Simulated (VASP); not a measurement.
# GaSb (F-43m) in VASP: relaxation of cell and atoms with PBEsol

Aim: the relaxation of cell and atoms of GaSb with PBEsol.

Everything below comes from runs of VASP 6.6.1. Logs are shortened: lines on timing, memory, paths and dates and some standing lists are left out, and cuts for length are marked.

**1. The cell of the first run**

It takes space group F-43m (No. 216, cubic). Conventional cell: a = 6.137 Å, b = 6.137 Å, c = 6.137 Å, α = 90.00°, β = 90.00°, γ = 90.00°. Ga (site symmetry -43m) has 4 Sb at 2.66 Å within 3.5 Å. Sb (site symmetry -43m) has 4 Ga at 2.66 Å within 3.5 Å.

**2. Relaxation of cell and atoms, PBEsol**

The input, INCAR:

```
SYSTEM = GaSb
ALGO = Normal
EDIFF = 1E-7
EDIFFG = -0.002
ENCUT = 500
GGA = PS
GGA_COMPAT = .FALSE.
IBRION = 2
ISIF = 3
ISMEAR = 0
LASPH = .TRUE.
LCHARG = .FALSE.
LREAL = .FALSE.
LWAVE = .FALSE.
NELM = 120
NELMIN = 4
NSW = 100
PREC = Accurate
SIGMA = 0.1
```

The input, KPOINTS:

```
k-points
0
G
  12 12 12
  0 0 0
```

The input, POSCAR:

```
GaSb
1.0
    0.0000000000      3.0686043200      3.0686043200
    3.0686043200      0.0000000000      3.0686043200
    3.0686043200      3.0686043200      0.0000000000
Ga Sb
1 1
Direct
    0.0000000000      0.0000000000      0.0000000000
    0.7500000000      0.7500000000      0.7500000000
```

Potentials or basis: VASP PAW PBE potentials, release 64 (Ga_d, Sb).

Command:

```console
$ cat potpaw_PBE.64/Ga_d/POTCAR potpaw_PBE.64/Sb/POTCAR > POTCAR
$ mpirun -np 1 vasp_std > vasp.out
```

OUTCAR:

```text
SYSTEM = GaSb
   EDIFF = 1E-7
   EDIFFG = -0.002
   ENCUT = 500
   GGA = PS
   IBRION = 2
   ISIF = 3
   ISMEAR = 0
   LASPH = .TRUE.
   LREAL = .FALSE.
   NELM = 120
   NELMIN = 4
   NSW = 100
   PREC = Accurate

 ion  position               nearest neighbor table
   1  0.000  0.000  0.000-   2 2.66   2 2.66   2 2.66   2 2.66
   2  0.750  0.750  0.750-   1 2.66   1 2.66   1 2.66   1 2.66

  LATTYP: Found a face centered cubic cell.
 ALAT       =     6.1372086400

  Lattice vectors:

 A1 = (   0.0000000000,   3.0686043200,   3.0686043200)
 A2 = (   3.0686043200,   0.0000000000,   3.0686043200)
 A3 = (   3.0686043200,   3.0686043200,   0.0000000000)

Analysis of symmetry for initial positions (statically):
=====================================================================
 Subroutine PRICEL returns:
 Original cell was already a primitive cell.

 Routine SETGRP: Setting up the symmetry group for a
 face centered cubic supercell.

 Subroutine GETGRP returns: Found 24 space group operations
 (whereof 24 operations were pure point group operations)
 out of a pool of 48 trial point group operations.

The static configuration has the point symmetry T_d .

Analysis of symmetry for dynamics (positions and initial velocities):
=====================================================================
 Subroutine PRICEL returns:
 Original cell was already a primitive cell.

 Routine SETGRP: Setting up the symmetry group for a
 face centered cubic supercell.

 Subroutine GETGRP returns: Found 24 space group operations
 (whereof 24 operations were pure point group operations)
 out of a pool of 48 trial point group operations.

The dynamic configuration has the point symmetry T_d .

 Subroutine INISYM returns: Found 24 space group operations
 (whereof 24 operations are pure point group operations),
 and found     1 'primitive' translations

----------------------------------------------------------------------------------------

                                     Primitive cell

  volume of cell :      57.7900

  direct lattice vectors                    reciprocal lattice vectors
     0.000000000  3.068604320  3.068604320    -0.162940525  0.162940525  0.162940525
     3.068604320  0.000000000  3.068604320     0.162940525 -0.162940525  0.162940525
     3.068604320  3.068604320  0.000000000     0.162940525  0.162940525 -0.162940525

  length of vectors
     4.339661847  4.339661847  4.339661847     0.282221269  0.282221269  0.282221269

  position of ions in fractional coordinates (direct lattice)
     0.000000000  0.000000000  0.000000000
     0.750000000  0.750000000  0.750000000

  ion indices of the primitive-cell ions
   primitive index   ion index
                 1           1
                 2           2

----------------------------------------------------------------------------------------

 KPOINTS: k-points

Automatic generation of k-mesh.
 Grid dimensions read from file:
 generate k-points for:   12   12   12

 Generating k-lattice:

  Cartesian coordinates                     Fractional coordinates (reciprocal lattice)
    -0.013578377  0.013578377  0.013578377     0.083333333  0.000000000  0.000000000
     0.013578377 -0.013578377  0.013578377     0.000000000  0.083333333  0.000000000
     0.013578377  0.013578377 -0.013578377     0.000000000  0.000000000  0.083333333

  Length of vectors
     0.023518439  0.023518439  0.023518439

  Shift w.r.t. Gamma in fractional coordinates (k-lattice)
     0.000000000  0.000000000  0.000000000

 Subroutine IBZKPT returns following result:
 ===========================================

 Found     72 irreducible k-points:

 Following reciprocal coordinates:
            Coordinates               Weight
  0.000000  0.000000  0.000000      1.000000
  0.083333  0.000000  0.000000      8.000000
  0.166667  0.000000  0.000000      8.000000
  0.250000  0.000000  0.000000      8.000000
  0.333333  0.000000  0.000000      8.000000
  0.416667  0.000000  0.000000      8.000000
[... 16 lines left out ...]
  0.500000  0.166667  0.000000     24.000000
 -0.416667  0.166667  0.000000     24.000000
 [... further k-points ...]
   k-points           NKPTS =     72   k-points in BZ     NKDIM =     72   number of bands    NBANDS=     13
   number of dos      NEDOS =    301   number of ions     NIONS =      2
   total plane-waves  NPLWV =  32768
   dimension x,y,z NGX =    32 NGY =   32 NGZ =   32
   dimension x,y,z NGXF=    64 NGYF=   64 NGZF=   64
   ions per type =               1   1
   NGX,Y,Z   is equivalent  to a cutoff of  12.26, 12.26, 12.26 a.u.
   NGXF,Y,Z  is equivalent  to a cutoff of  24.52, 24.52, 24.52 a.u.
 SYSTEM =  GaSb
   PREC   = accura    normal or accurate (medium, high low for compatibility)
   ISTART =      0    job   : 0-new  1-cont  2-samecut
   ICHARG =      2    charge: 1-file 2-atom 10-const
   ISPIN  =      1    spin polarized calculation?
   LNONCOLLINEAR =      F non collinear calculations
   LSORBIT =      F    spin-orbit coupling
   LASPH  =      T    aspherical Exc in radial PAW
   ENCUT  =  500.0 eV  36.75 Ry    6.06 a.u.   7.91  7.91  7.91*2*pi/ulx,y,z
   NELM   =    120;   NELMIN=  4; NELMDL= -5     # of ELM steps
   EDIFF  = 0.1E-06   stopping-criterion for ELM
   LREAL  =      F    real-space projection
   EDIFFG = -.2E-02   stopping-criterion for IOM
   NSW    =    100    number of steps for IOM
   IBRION =      2    ionic relax: 0-MD 1-quasi-New 2-CG
   NFREE  =      1    steps in history (QN), initial steepest desc. (CG)
   ISIF   =      3    stress and relaxation
   ISYM   =      2    0-nonsym 1-usesym 2-fastsym
   POTIM  = 0.5000    time-step for ionic-motion
   TEBEG  =    0.0;   TEEND  =   0.0 temperature during run
   PSTRESS=    0.0 pullay stress
   NELECT =      18.0000    total number of electrons
   NUPDOWN=      -1.0000    fix difference up-down
   EMIN   =  10.00;   EMAX   =-10.00  energy-range for DOS
   EFERMI =   0.00;   METHOD = LEGACY
   ISMEAR =     0;   SIGMA  =   0.10  broadening in eV -4-tet -1-fermi 0-gaus
   EFERMI_NEDOS =   21; number of points for ismear=-14 and -15
   IALGO  =     38    algorithm
   IMIX   =      4    mixing-type and parameters
     AMIX     =   0.40;   BMIX     =  1.00
     AMIX_MAG =   1.60;   BMIX_MAG =  1.00
  volume/ion in A,a.u.               =      28.89       194.99
  Fermi-wavevector in a.u.,A,eV,Ry     =   1.109723  2.097073 16.755387  1.231486
  Thomas-Fermi vector in A             =   2.246267
   LORBIT       =      0    0 simple, 1 ext, 2 COOP (PROOUT), +10 PAW based schemes
   GGA     = PS    functional components
   LHFCALC =     F    Hartree Fock is set to
   AEXX    =    0.0000 exact exchange contribution
   IVDW    =     0    specifies the selected vdW correction
   LEPSILON=     F    determine dielectric tensor
   LRPA    =     F    only Hartree local field effects (RPA)
 conjugate gradient relaxation of ions
 non-spin polarized calculation
 Gauss-broadening in eV      SIGMA  =   0.10
  energy-cutoff  :      500.00
  volume of cell :       57.79
 maximum number of plane-waves:      1484
   NGX = 15   NGY = 15   NGZ = 15

--------------------------------------- Ionic step        1  -------------------------------------------

 number of electron      17.9999990 magnetization

 Free energy of the ion-electron system (eV)
  ---------------------------------------------------
  ext. energy  EPLUGINS =         0.00000000
  ---------------------------------------------------
  free energy    TOTEN  =        -8.15399129 eV

  energy without entropy =       -8.15385785  energy(sigma->0) =       -8.15392457

 E-fermi :   4.6826     XC(G=0):  -9.2262

 val. band max:        4.6344795367   @ k =   0.0000   0.0000   0.0000
 cond. band min:       4.9626552069   @ k =   0.5000   0.0000   0.0000
 fundamental gap:      0.3281756703
 Fermi energy:         4.6826135414

 k-point     1 :       0.0000    0.0000    0.0000
  band No.  band energies     occupation
      1     -10.3431      2.00000
      2     -10.3431      2.00000
      3     -10.3431      2.00000
      4     -10.2942      2.00000
      5     -10.2942      2.00000
      6      -6.8040      2.00000
      7       4.5591      1.91924
      8       4.6345      1.50395
      9       4.6345      1.50395
     10       4.6345      1.50395
     11       7.3952      0.00000
     12       7.3952      0.00000
     13       7.3952      0.00000

 k-point     2 :       0.0833    0.0000    0.0000
  band No.  band energies     occupation
      1     -10.3449      2.00000
      2     -10.3423      2.00000
      3     -10.3423      2.00000
      4     -10.2942      2.00000
      5     -10.2942      2.00000
      6      -6.7331      2.00000
      7       3.2910      2.00000
      8       4.5123      1.98401
      9       4.5123      1.98401
     10       5.4665      0.00000
     11       7.5630      0.00000
     12       7.5630      0.00000
     13       7.6328      0.00000
[... 401 lines left out ...]
 VOLUME and BASIS-vectors are now :
 -----------------------------------------------------------------------------
  energy-cutoff  :      500.00
  volume of cell :       56.97
      direct lattice vectors                 reciprocal lattice vectors
     0.000000000  3.054107609  3.054107609    -0.163713943  0.163713943  0.163713943
     3.054107609  0.000000000  3.054107609     0.163713943 -0.163713943  0.163713943
     3.054107609  3.054107609  0.000000000     0.163713943  0.163713943 -0.163713943

 POSITION                                       TOTAL-FORCE (eV/Angst)
 -----------------------------------------------------------------------------------
      0.00000      0.00000      0.00000         0.000000      0.000000      0.000000
      4.58116      4.58116      4.58116        -0.000000     -0.000000     -0.000000
 -----------------------------------------------------------------------------------
    total drift:                               -0.000000     -0.000000     -0.000000

  FREE ENERGIE OF THE ION-ELECTRON SYSTEM (eV)
  ---------------------------------------------------
  free  energy   TOTEN  =        -8.1549660701 eV

  energy  without entropy=       -8.1548424766  energy(sigma->0) =       -8.15490427

--------------------------------------- Ionic step        3  -------------------------------------------

 number of electron      17.9999986 magnetization

 Free energy of the ion-electron system (eV)
  ---------------------------------------------------
  ext. energy  EPLUGINS =         0.00000000
  ---------------------------------------------------
  free energy    TOTEN  =        -8.15506680 eV

  energy without entropy =       -8.15493776  energy(sigma->0) =       -8.15500228

 E-fermi :   4.8025     XC(G=0):  -9.2739

 val. band max:        4.7482511130   @ k =   0.0000   0.0000   0.0000
 cond. band min:       5.0966612851   @ k =   0.5000   0.0000   0.0000
 fundamental gap:      0.3484101720
 Fermi energy:         4.8024716079

 k-point     1 :       0.0000    0.0000    0.0000
  band No.  band energies     occupation
      1     -10.2531      2.00000
      2     -10.2531      2.00000
      3     -10.2531      2.00000
      4     -10.2025      2.00000
      5     -10.2025      2.00000
      6      -6.7686      2.00000
      7       4.7460      1.57543
      8       4.7460      1.57543
      9       4.7460      1.57543
     10       4.7483      1.55680
     11       7.5038      0.00000
     12       7.5038      0.00000
     13       7.5038      0.00000

 k-point     2 :       0.0833    0.0000    0.0000
  band No.  band energies     occupation
      1     -10.2550      2.00000
      2     -10.2522      2.00000
      3     -10.2522      2.00000
      4     -10.2026      2.00000
      5     -10.2026      2.00000
      6      -6.6968      2.00000
      7       3.4220      2.00000
      8       4.6213      1.98960
      9       4.6213      1.98960
     10       5.6232      0.00000
     11       7.6743      0.00000
     12       7.6743      0.00000
     13       7.7514      0.00000
[... 365 lines left out ...]
 VOLUME and BASIS-vectors are now :
 -----------------------------------------------------------------------------
  energy-cutoff  :      500.00
  volume of cell :       57.16
      direct lattice vectors                 reciprocal lattice vectors
     0.000000000  3.057390241  3.057390241    -0.163538168  0.163538168  0.163538168
     3.057390241  0.000000000  3.057390241     0.163538168 -0.163538168  0.163538168
     3.057390241  3.057390241  0.000000000     0.163538168  0.163538168 -0.163538168

 POSITION                                       TOTAL-FORCE (eV/Angst)
 -----------------------------------------------------------------------------------
      0.00000      0.00000      0.00000         0.000000      0.000000      0.000000
      4.58609      4.58609      4.58609        -0.000000     -0.000000     -0.000000
 -----------------------------------------------------------------------------------
    total drift:                               -0.000000     -0.000000     -0.000000

  FREE ENERGIE OF THE ION-ELECTRON SYSTEM (eV)
  ---------------------------------------------------
  free  energy   TOTEN  =        -8.1550667975 eV

  energy  without entropy=       -8.1549377558  energy(sigma->0) =       -8.15500228

 reached required accuracy - stopping structural energy minimisation
```

Wall time 1.8 min (1 thread of Intel Xeon 8481C, shared host); peak memory 0.22 GiB.

What came out:

```yaml
Free_energy: -8.1551 eV
Relaxed_volume: 28.58 Å³/atom
Relaxed_cell: a = 4.324 Å, b = 4.324 Å, c = 4.324 Å, α = 60.00°, β = 60.00°, γ = 60.00°
Space_group_after_relaxing_to_0.1_Å: F-43m (No. 216)
Energy_gained_by_relaxing: 0.5 meV/atom
Ionic_steps: 3
Pressure_after_relaxing: 0.0 GPa
Band_gap_on_the_k_mesh: zero (filled and empty bands touch)
```

Step by step:
| step | energy change (eV) | largest force (eV/Å) | pressure (GPa) | volume (Å³) |
| --- | --- | --- | --- | --- |
| 1 | 0.0000 | 0.0000 | -0.54 | 57.79 |
| 2 | -0.0010 | 0.0000 | 0.16 | 56.97 |
| 3 | -0.0011 | 0.0000 | 0.01 | 57.16 |

Final structure:
```cif
data_structure
_symmetry_space_group_name_H-M 'P 1'
_symmetry_Int_Tables_number 1
_cell_length_a 4.3238
_cell_length_b 4.3238
_cell_length_c 4.3238
_cell_angle_alpha 60.000
_cell_angle_beta 60.000
_cell_angle_gamma 60.000
_cell_volume 57.16
loop_
_atom_site_label
_atom_site_type_symbol
_atom_site_fract_x
_atom_site_fract_y
_atom_site_fract_z
_atom_site_occupancy
Ga1 Ga 0.00000 0.00000 0.00000 1
Sb1 Sb 0.75000 0.75000 0.75000 1
```

Levels at points of the mesh, in eV from the Fermi level:
| k point | band 5 | band 6 | band 7 | band 8 | band 9 | band 10 | band 11 | band 12 | band 13 |
| --- | --- | --- | --- | --- | --- | --- | --- | --- | --- |
| (0.00, 0.00, 0.00) | -15.00 | -11.57 | -0.06 | -0.06 | -0.06 | -0.05 | 2.70 | 2.70 | 2.70 |
| (0.50, 0.00, 0.00) | -15.00 | -9.94 | -6.46 | -1.22 | -1.22 | 0.29 | 3.66 | 3.66 | 6.26 |
| (0.50, 0.50, 0.00) | -15.00 | -9.10 | -6.90 | -2.65 | -2.65 | 0.78 | 1.10 | 8.62 | 8.62 |

Caveat: semilocal functionals underestimate gaps, and a narrow one can read as zero; the PAW data sets were made with another functional, which shifts forces and pressure a little; spin-orbit coupling is left out, which moves the levels of the heavy elements.

The gap in the log of VASP goes by the Fermi energy; the results here count the filled bands.